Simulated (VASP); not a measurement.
Molecule: H2, in a box.

```
H
1.0
    12.00000    0.00000    0.00000
     0.00000   12.30000    0.00000
     0.00000    0.00000   12.60000
H
2
Cartesian
  6.0000 6.1500 5.9293
  6.0000 6.1500 6.6707
```

Base run:

- Program: VASP 6.6.1
- Functional: r2SCAN
- Potentials or basis: VASP PAW PBE potentials, release 64 (H)
- Cutoff: 520 eV
- k mesh: 1 × 1 × 1
- Occupations: fermi-dirac, width 0.01 eV
- Spin: no spin polarisation

Its results: gap between the frontier levels 10.90 eV; largest force 0.004 eV/Å.

Task: The run is repeated on the same cell with these changes: functional from r2SCAN to r2SCAN0. What comes out?

Result: Gap between the frontier levels 12.26 eV; largest force 0.096 eV/Å.

r2SCAN0 gives the wider gap, since exact exchange removes part of the self-interaction.

Caveats: the PAW data sets were made with another functional, which shifts forces and pressure a little.

Cost: of two timed runs behind this (inputs of 2 atoms), the shorter took 5.5 min of wall time and the longer 8.8 min, on one MPI rank of Intel Xeon Platinum 8375C (Ice Lake) or Intel Xeon Platinum 8488C (Sapphire Rapids). The hosts were shared with other jobs, which can slow a run.
